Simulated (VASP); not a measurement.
# AgI (F-43m) in VASP: settings compared

AgI is run at these levels: PBEsol, LDA; tasks: single point.

Program: VASP 6.6.1. These are calculated values, not measurements. Logs are shortened: lines on timing, memory, paths and dates and some standing lists are left out, and cuts for length are marked.

## Step 1: The cell of the first run

Symmetry: F-43m, No. 216, cubic system. Conventional cell: a = 6.454 Å, b = 6.454 Å, c = 6.454 Å, α = 90.00°, β = 90.00°, γ = 90.00°. Within 3.7 Å of I (site symmetry -43m) lie 4 Ag at 2.79 Å. Within 3.7 Å of Ag (site symmetry -43m) lie 4 I at 2.79 Å.

## Step 2: Single point, PBEsol

Contents of INCAR:

```
  PREC = Accurate
  ENCUT = 500
  EDIFF = 1E-6
  ISMEAR = -1
  SIGMA = 0.05
  LREAL = False
  LASPH = True
  NELM = 120
  ALGO = Normal
  ISIF = 2
  LWAVE = False
  LCHARG = False
  GGA = PS
  NBANDS = 16
  GGA_COMPAT = False
```

Contents of KPOINTS:

```
Automatic mesh
0
Gamma
  5 5 5
```

Contents of POSCAR:

```
AgI
1.0
    0.0000000000      3.2269436867      3.2269436867
    3.2269436867      0.0000000000      3.2269436867
    3.2269436867      3.2269436867      0.0000000000
I Ag
1 1
Direct
    0.7500000000      0.7500000000      0.7500000000
    0.0000000000      0.0000000000      0.0000000000
```

Potentials or basis: VASP PAW PBE potentials, release 64 (I, Ag).

On the command line:

```sh
$ cat potpaw_PBE.64/I/POTCAR potpaw_PBE.64/Ag/POTCAR > POTCAR
$ mpirun -np 1 vasp_std > vasp.out
```

OUTCAR:

```text
PREC = Accurate
   ENCUT = 500
   EDIFF = 1E-6
   ISMEAR = -1
   LREAL = False
   LASPH = True
   NELM = 120
   ISIF = 2
   GGA = PS

 ion  position               nearest neighbor table
   1  0.750  0.750  0.750-   2 2.79   2 2.79   2 2.79   2 2.79
   2  0.000  0.000  0.000-   1 2.79   1 2.79   1 2.79   1 2.79

  LATTYP: Found a face centered cubic cell.
 ALAT       =     6.4538873734

  Lattice vectors:

 A1 = (   0.0000000000,   3.2269436867,   3.2269436867)
 A2 = (   3.2269436867,   0.0000000000,   3.2269436867)
 A3 = (   3.2269436867,   3.2269436867,   0.0000000000)

Analysis of symmetry for initial positions (statically):
=====================================================================
 Subroutine PRICEL returns:
 Original cell was already a primitive cell.

 Routine SETGRP: Setting up the symmetry group for a
 face centered cubic supercell.

 Subroutine GETGRP returns: Found 24 space group operations
 (whereof 24 operations were pure point group operations)
 out of a pool of 48 trial point group operations.

The static configuration has the point symmetry T_d .

Analysis of symmetry for dynamics (positions and initial velocities):
=====================================================================
 Subroutine PRICEL returns:
 Original cell was already a primitive cell.

 Routine SETGRP: Setting up the symmetry group for a
 face centered cubic supercell.

 Subroutine GETGRP returns: Found 24 space group operations
 (whereof 24 operations were pure point group operations)
 out of a pool of 48 trial point group operations.

The dynamic configuration has the point symmetry T_d .

 Subroutine INISYM returns: Found 24 space group operations
 (whereof 24 operations are pure point group operations),
 and found     1 'primitive' translations

----------------------------------------------------------------------------------------

                                     Primitive cell

  volume of cell :      67.2054

  direct lattice vectors                    reciprocal lattice vectors
     0.000000000  3.226943687  3.226943687    -0.154945375  0.154945375  0.154945375
     3.226943687  0.000000000  3.226943687     0.154945375 -0.154945375  0.154945375
     3.226943687  3.226943687  0.000000000     0.154945375  0.154945375 -0.154945375

  length of vectors
     4.563587527  4.563587527  4.563587527     0.268373262  0.268373262  0.268373262

  position of ions in fractional coordinates (direct lattice)
     0.750000000  0.750000000  0.750000000
     0.000000000  0.000000000  0.000000000

  ion indices of the primitive-cell ions
   primitive index   ion index
                 1           1
                 2           2

----------------------------------------------------------------------------------------

 KPOINTS: Automatic mesh

Automatic generation of k-mesh.
 Grid dimensions read from file:
 generate k-points for:    5    5    5

 Generating k-lattice:

  Cartesian coordinates                     Fractional coordinates (reciprocal lattice)
    -0.030989075  0.030989075  0.030989075     0.200000000  0.000000000  0.000000000
     0.030989075 -0.030989075  0.030989075     0.000000000  0.200000000  0.000000000
     0.030989075  0.030989075 -0.030989075     0.000000000  0.000000000  0.200000000

  Length of vectors
     0.053674652  0.053674652  0.053674652

  Shift w.r.t. Gamma in fractional coordinates (k-lattice)
     0.000000000  0.000000000  0.000000000

 Subroutine IBZKPT returns following result:
 ===========================================

 Found     10 irreducible k-points:

 Following reciprocal coordinates:
            Coordinates               Weight
  0.000000  0.000000  0.000000      1.000000
  0.200000  0.000000  0.000000      8.000000
  0.400000  0.000000  0.000000      8.000000
  0.200000  0.200000  0.000000      6.000000
  0.400000  0.200000  0.000000     24.000000
 -0.400000  0.200000  0.000000     24.000000
 -0.200000  0.200000  0.000000     12.000000
  0.400000  0.400000  0.000000      6.000000
 -0.400000  0.400000  0.000000     12.000000
 -0.400000  0.400000  0.200000     24.000000
   k-points           NKPTS =     10   k-points in BZ     NKDIM =     10   number of bands    NBANDS=     16
   number of dos      NEDOS =    301   number of ions     NIONS =      2
   total plane-waves  NPLWV =  46656
   dimension x,y,z NGX =    36 NGY =   36 NGZ =   36
   dimension x,y,z NGXF=    72 NGYF=   72 NGZF=   72
   ions per type =               1   1
   NGX,Y,Z   is equivalent  to a cutoff of  13.11, 13.11, 13.11 a.u.
   NGXF,Y,Z  is equivalent  to a cutoff of  26.23, 26.23, 26.23 a.u.
 SYSTEM =  unknown system
   PREC   = accura    normal or accurate (medium, high low for compatibility)
   ISTART =      0    job   : 0-new  1-cont  2-samecut
   ICHARG =      2    charge: 1-file 2-atom 10-const
   ISPIN  =      1    spin polarized calculation?
   LNONCOLLINEAR =      F non collinear calculations
   LSORBIT =      F    spin-orbit coupling
   LASPH  =      T    aspherical Exc in radial PAW
   ENCUT  =  500.0 eV  36.75 Ry    6.06 a.u.   8.32  8.32  8.32*2*pi/ulx,y,z
   NELM   =    120;   NELMIN=  2; NELMDL= -5     # of ELM steps
   EDIFF  = 0.1E-05   stopping-criterion for ELM
   LREAL  =      F    real-space projection
   EDIFFG = 0.1E-04   stopping-criterion for IOM
   NSW    =      0    number of steps for IOM
   IBRION =     -1    ionic relax: 0-MD 1-quasi-New 2-CG
   NFREE  =      0    steps in history (QN), initial steepest desc. (CG)
   ISIF   =      2    stress and relaxation
   ISYM   =      2    0-nonsym 1-usesym 2-fastsym
   POTIM  = 0.5000    time-step for ionic-motion
   TEBEG  =    0.0;   TEEND  =   0.0 temperature during run
   PSTRESS=    0.0 pullay stress
   NELECT =      18.0000    total number of electrons
   NUPDOWN=      -1.0000    fix difference up-down
   EMIN   =  10.00;   EMAX   =-10.00  energy-range for DOS
   EFERMI =   0.00;   METHOD = LEGACY
   ISMEAR =    -1;   SIGMA  =   0.05  broadening in eV -4-tet -1-fermi 0-gaus
   EFERMI_NEDOS =   21; number of points for ismear=-14 and -15
   IALGO  =     38    algorithm
   IMIX   =      4    mixing-type and parameters
     AMIX     =   0.40;   BMIX     =  1.00
     AMIX_MAG =   1.60;   BMIX_MAG =  1.00
  volume/ion in A,a.u.               =      33.60       226.76
  Fermi-wavevector in a.u.,A,eV,Ry     =   1.055272  1.994174 15.151425  1.113598
  Thomas-Fermi vector in A             =   2.190464
   LORBIT       =      0    0 simple, 1 ext, 2 COOP (PROOUT), +10 PAW based schemes
   GGA     = PS    functional components
   LHFCALC =     F    Hartree Fock is set to
   AEXX    =    0.0000 exact exchange contribution
   IVDW    =     0    specifies the selected vdW correction
   LEPSILON=     F    determine dielectric tensor
   LRPA    =     F    only Hartree local field effects (RPA)
 non-spin polarized calculation
  energy-cutoff  :      500.00
  volume of cell :       67.21
 maximum number of plane-waves:      1716
 NGX is ok and might be reduce to    36
   NGX = 17   NGY = 17   NGZ = 17

 number of electron      17.9999998 magnetization

 Free energy of the ion-electron system (eV)
  ---------------------------------------------------
  ext. energy  EPLUGINS =         0.00000000
  ---------------------------------------------------
  free energy    TOTEN  =        -5.44957382 eV

  energy without entropy =       -5.44957360  energy(sigma->0) =       -5.44957371

 E-fermi :   3.8503     XC(G=0):  -8.7225

 val. band max:        3.2226020788   @ k =   0.0000   0.0000   0.0000
 cond. band min:       4.4219080983   @ k =   0.0000   0.0000   0.0000
 fundamental gap:      1.1993060195
 Fermi energy:         3.8503367984

 k-point     1 :       0.0000    0.0000    0.0000
  band No.  band energies     occupation
      1      -9.7310      2.00000
      2      -1.1330      2.00000
      3      -1.1330      2.00000
      4      -1.1330      2.00000
      5       0.0513      2.00000
      6       0.0513      2.00000
[... 8 lines left out ...]
     15      13.2501      0.00000
     16      13.2501      0.00000

 k-point     2 :       0.2000    0.0000    0.0000
  band No.  band energies     occupation
      1      -9.6282      2.00000
      2      -1.1867      2.00000
      3      -1.0680      2.00000
      4      -1.0680      2.00000
      5       0.0454      2.00000
      6       0.0454      2.00000
[... 8 lines left out ...]
     15      12.3726      0.00000
     16      12.6550      0.00000

 k-point     3 :       0.4000    0.0000    0.0000
  band No.  band energies     occupation
      1      -9.4524      2.00000
      2      -1.1390      2.00000
      3      -0.9716      2.00000
      4      -0.9716      2.00000
      5       0.0718      2.00000
      6       0.0718      2.00000
[... 8 lines left out ...]
     15      13.3439      0.00000
     16      13.3439      0.00000

 k-point     4 :       0.2000    0.2000    0.0000
  band No.  band energies     occupation
      1      -9.5941      2.00000
      2      -1.2727      2.00000
      3      -1.0031      2.00000
      4      -1.0031      2.00000
      5      -0.0028      2.00000
      6       0.0828      2.00000
[... 8 lines left out ...]
     15      13.4397      0.00000
     16      14.3601      0.00000

 k-point     5 :       0.4000    0.2000    0.0000
  band No.  band energies     occupation
      1      -9.4414      2.00000
      2      -1.2646      2.00000
      3      -0.8868      2.00000
      4      -0.8788      2.00000
      5       0.0233      2.00000
      6       0.1023      2.00000
[... 8 lines left out ...]
     15      13.9492      0.00000
     16      14.3038      0.00000

 k-point     6 :      -0.4000    0.2000    0.0000
  band No.  band energies     occupation
      1      -9.3803      2.00000
      2      -1.0533      2.00000
      3      -0.8922      2.00000
      4      -0.8743      2.00000
      5       0.0282      2.00000
      6       0.0604      2.00000
[... 8 lines left out ...]
     15      13.1337      0.00000
     16      14.1898      0.00000

 k-point     7 :      -0.2000    0.2000    0.0000
  band No.  band energies     occupation
      1      -9.4999      2.00000
      2      -1.1677      2.00000
      3      -0.9941      2.00000
      4      -0.9878      2.00000
      5       0.0138      2.00000
      6       0.0861      2.00000
[... 8 lines left out ...]
     15      13.5666      0.00000
     16      14.4448      0.00000

 k-point     8 :       0.4000    0.4000    0.0000
  band No.  band energies     occupation
      1      -9.3605      2.00000
      2      -1.4372      2.00000
      3      -0.6913      2.00000
      4      -0.6913      2.00000
      5       0.0543      2.00000
      6       0.1342      2.00000
[... 8 lines left out ...]
     15      13.8606      0.00000
     16      16.0265      0.00000

 k-point     9 :      -0.4000    0.4000    0.0000
  band No.  band energies     occupation
      1      -9.3223      2.00000
      2      -1.3000      2.00000
      3      -0.6915      2.00000
      4      -0.6103      2.00000
      5       0.1019      2.00000
      6       0.1867      2.00000
[... 8 lines left out ...]
     15      13.8842      0.00000
     16      15.6051      0.00000

 k-point    10 :      -0.4000    0.4000    0.2000
  band No.  band energies     occupation
      1      -9.3450      2.00000
      2      -1.1449      2.00000
      3      -0.8787      2.00000
      4      -0.6670      2.00000
      5       0.0302      2.00000
      6       0.1158      2.00000
[... 8 lines left out ...]
     15      13.8847      0.00000
     16      15.4190      0.00000

------------------------ aborting loop because EDIFF is reached ----------------------------------------

  FORCE on cell =-STRESS in cart. coord.  units (eV):
  Direction    XX          YY          ZZ          XY          YZ          ZX
  --------------------------------------------------------------------------------------
  -------------------------------------------------------------------------------------
  Total       -0.0183084     -0.0183084     -0.0183084     -0.0000000     -0.0000000     -0.0000000
  in kB       -0.4364730     -0.4364730     -0.4364730     -0.0000000     -0.0000000     -0.0000000
  external PRESSURE =      -0.4364730 kB  Pullay stress =       0.0000000 kB

 VOLUME and BASIS-vectors are now :
 -----------------------------------------------------------------------------
  energy-cutoff  :      500.00
  volume of cell :       67.21
      direct lattice vectors                 reciprocal lattice vectors
     0.000000000  3.226943687  3.226943687    -0.154945375  0.154945375  0.154945375
     3.226943687  0.000000000  3.226943687     0.154945375 -0.154945375  0.154945375
     3.226943687  3.226943687  0.000000000     0.154945375  0.154945375 -0.154945375

 POSITION                                       TOTAL-FORCE (eV/Angst)
 -----------------------------------------------------------------------------------
      4.84042      4.84042      4.84042         0.000000     -0.000000      0.000000
      0.00000      0.00000      0.00000        -0.000000      0.000000     -0.000000
 -----------------------------------------------------------------------------------
    total drift:                               -0.000000     -0.000000     -0.000000

  FREE ENERGIE OF THE ION-ELECTRON SYSTEM (eV)
  ---------------------------------------------------
  free  energy   TOTEN  =        -5.4495738248 eV

  energy  without entropy=       -5.4495735981  energy(sigma->0) =       -5.44957371
```

Wall time 22 s (1 thread of Intel Xeon 8259CL, shared host); peak memory 0.2 GiB.

Results:

| Item | Value |
| --- | --- |
| Free energy | -5.4496 eV |
| Pressure | 0.0 GPa |
| Band gap on the k mesh | 1.20 eV |

Levels at points of the mesh, in eV from the valence-band top:
```tsv
k point	band 5	band 6	band 7	band 8	band 9	band 10	band 11	band 12	band 13	band 14
(0.00, 0.00, 0.00)	-3.17	-3.17	0.00	0.00	0.00	1.20	5.63	5.63	5.63	8.79
```

Caveat: the PAW data sets were made with another functional, which shifts forces and pressure a little; spin-orbit coupling is left out, which moves the levels of the heavy elements.

## Step 3: Single point, LDA

This run uses another cell than the first one, of 31.87 Å³/atom.

Contents of INCAR:

```
PREC = Accurate
ENCUT = 500
EDIFF = 1E-6
ISMEAR = -1
SIGMA = 0.05
LREAL = False
LASPH = True
NELM = 120
ALGO = Normal
ISIF = 2
LWAVE = False
LCHARG = False
GGA = CA
NBANDS = 16
GGA_COMPAT = False
```

Contents of KPOINTS:

```
Automatic mesh
0
Gamma
  7 7 7
```

Contents of POSCAR:

```
AgI
1.0
    0.0000000000      3.1704304409      3.1704304409
    3.1704304409      0.0000000000      3.1704304409
    3.1704304409      3.1704304409      0.0000000000
I Ag
1 1
Direct
    0.7500000000      0.7500000000      0.7500000000
    0.0000000000      0.0000000000      0.0000000000
```

Potentials or basis: VASP PAW LDA potentials, release 64 (I, Ag).

On the command line:

```sh
$ cat potpaw_LDA.64/I/POTCAR potpaw_LDA.64/Ag/POTCAR > POTCAR
$ mpirun -np 1 vasp_std > vasp.out
```

Run time: 27 s. Hardware: 1 thread of Intel Xeon 8259CL, shared host; peak memory 0.18 GiB.

It converged, with:

```
Free energy            : -6.1229 eV
Pressure               : 0.2 GPa
Band gap on the k mesh : 1.09 eV
```

Levels at points of the mesh, in eV from the valence-band top:
```
           k point  band 7  band 8  band 9  band 10  band 11  band 12
(0.00, 0.00, 0.00)    0.00    0.00    0.00     1.09     5.50     5.50
```

Caveat: spin-orbit coupling is left out, which moves the levels of the heavy elements.

## Step 4: Single point, LDA

This run uses another cell than the first one, of 32.55 Å³/atom.

Contents of INCAR:

```
PREC     = Accurate       # precision mode
ENCUT    = 500            # plane-wave cutoff, eV
EDIFF    = 1E-6           # SCF threshold, eV
ISMEAR   = -1             # smearing method
SIGMA    = 0.05           # smearing width, eV
LREAL    = False          # projectors in reciprocal space
LASPH    = True           # aspherical terms in the spheres
NELM     = 120            # most SCF steps
ALGO     = Normal         # electronic algorithm
ISIF     = 2              # what is computed and relaxed
LWAVE    = False          # write WAVECAR
LCHARG   = False          # write CHGCAR
NBANDS   = 16             # bands
GGA_COMPAT= False
```

Contents of KPOINTS:

```
regular mesh
0
Gamma
  7 7 7
```

Contents of POSCAR:

```
AgI
1.0
    0.0000000000      3.1927581514      3.1927581514
    3.1927581514      0.0000000000      3.1927581514
    3.1927581514      3.1927581514      0.0000000000
I Ag
1 1
Direct
    0.7500000000      0.7500000000      0.7500000000
    0.0000000000      0.0000000000      0.0000000000
```

On the command line:

```sh
$ cat potpaw_LDA.64/I/POTCAR potpaw_LDA.64/Ag/POTCAR > POTCAR
$ mpirun -np 1 vasp_std > vasp.out
```

Wall time 39 s (1 thread of Intel Xeon 8259CL, shared host); peak memory 0.18 GiB.

The run converged. Its results:

```
Free energy            : -6.1207 eV
Pressure               : -0.7 GPa
Band gap on the k mesh : 1.09 eV
```

Levels at points of the mesh, in eV from the valence-band top:
```tsv
k point	band 5	band 6	band 7	band 8	band 9	band 10	band 11	band 12	band 13	band 14
(0.00, 0.00, 0.00)	-3.36	-3.36	0.00	0.00	0.00	1.09	5.54	5.54	5.54	8.69
```

Caveat: spin-orbit coupling is left out, which moves the levels of the heavy elements.

## Step 5: Single point, PBEsol

This run uses another cell than the first one, of 32.55 Å³/atom.

Contents of INCAR:

```
PREC = Accurate
ENCUT = 500
EDIFF = 1E-6
ISMEAR = -1
SIGMA = 0.05
LREAL = False
LASPH = True
NELM = 120
ALGO = Normal
ISIF = 2
LWAVE = False
LCHARG = False
GGA = PS
NBANDS = 16
GGA_COMPAT = False
```

KPOINTS is that of step 4.

POSCAR is that of step 4.

Potentials or basis: VASP PAW PBE potentials, release 64 (I, Ag).

On the command line:

```sh
$ cat potpaw_PBE.64/I/POTCAR potpaw_PBE.64/Ag/POTCAR > POTCAR
$ mpirun -np 1 vasp_std > vasp.out
```

It took 34 s on 1 thread of Intel Xeon 8259CL, shared host; peak memory 0.21 GiB.

Results (log left out):

```
Free energy            : -5.4480 eV
Pressure               : 1.1 GPa
Band gap on the k mesh : 1.20 eV
```

Levels at points of the mesh, in eV from the valence-band top:
```csv
k point,band 6,band 7,band 8,band 9,band 10,band 11,band 12,band 13
"(0.00, 0.00, 0.00)",-3.32,0.00,0.00,0.00,1.20,5.58,5.58,5.58
```

Caveat: the PAW data sets were made with another functional, which shifts forces and pressure a little; spin-orbit coupling is left out, which moves the levels of the heavy elements. A hybrid or GW would open this gap; PBEsol tends to underestimate it.

## Step 6: The runs side by side

```tsv
level	potentials or basis	cell	k mesh	gap on the mesh (eV)	pressure (GPa)
PBEsol	VASP PAW PBE potentials, release 64 (I, Ag)	a = 4.564 Å, angles 60.0°, 2 atoms	5 × 5 × 5	1.20	0.0
LDA	VASP PAW LDA potentials, release 64 (I, Ag)	a = 4.484 Å, angles 60.0°, 2 atoms	7 × 7 × 7	1.09	0.2
LDA	VASP PAW LDA potentials, release 64 (I, Ag)	a = 4.515 Å, angles 60.0°, 2 atoms	7 × 7 × 7	1.09	-0.7
PBEsol	VASP PAW PBE potentials, release 64 (I, Ag)	a = 4.515 Å, angles 60.0°, 2 atoms	7 × 7 × 7	1.20	1.1
```

Alike in all rows: task single point; no spin polarisation; cutoff (eV) 500; smearing fermi-dirac 0.05 eV.

Caveats: spin-orbit coupling is left out, which moves the levels of the heavy elements; the PAW data sets were made with another functional, which shifts forces and pressure a little (at least some runs).

Total energies depend on the potentials used, so only differences within one code and one set of settings carry meaning.
